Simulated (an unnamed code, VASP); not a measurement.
## AlN in VASP and in the unnamed code

```
CELL_PARAMETERS angstrom
3.12151 0.00000 0.00000
-1.56075 2.70330 0.00000
0.00000 0.00000 5.03974
ATOMIC_POSITIONS crystal
Al 0.66667 0.33333 0.50048
Al 0.33333 0.66667 0.00048
N 0.66667 0.33333 0.87952
N 0.33333 0.66667 0.37952
```

Alike in both runs: task relaxation of cell and atoms; functional PBEsol; k mesh 9 × 9 × 6; occupations gaussian, width 0.02 eV; no spin polarisation.

|  | VASP | unnamed code |
| --- | --- | --- |
| version | VASP 6.6.1 | unnamed code |
| potentials or method | VASP PAW PBE potentials, release 64 (Al, N) | scalar-relativistic, plane waves, PAW |
| plane-wave cutoff (eV) | 600 | 420 |
| valence electrons in the cell | 16 | 16 |

```tsv
	VASP	unnamed code	unnamed code less VASP
gap on the k mesh at the Fermi level, each at its own relaxed structure (eV)	4.12	4.09	-0.023
relaxed volume (Å³/atom)	10.45	10.46	+0.009
relaxed length of the cell vector where the two differ most in proportion (Å)	4.982	4.984	+0.0018
```

VASP's potentials were made for PBE, not for PBEsol.

Run times:

|  | VASP | unnamed code |
| --- | --- | --- |
| wall time | not given | 17 s |
| run on | 1 core | 4 threads |
| processor | Intel Xeon 8259CL | Intel Xeon at 2.7 GHz |
| launch command | `mpirun -np 1 vasp_std > vasp.out` | `dft run input.yaml --threads 4 --pin off --max-ram 6144MiB --backend cpu --events-out ev --progress --plain --runs-dir out` |

Each time is that of a single run on a host shared with other jobs, which can slow it. The unnamed code's time covers its whole relaxation, of 8 steps. The unnamed code was a development build. These times show the scale of the cost.
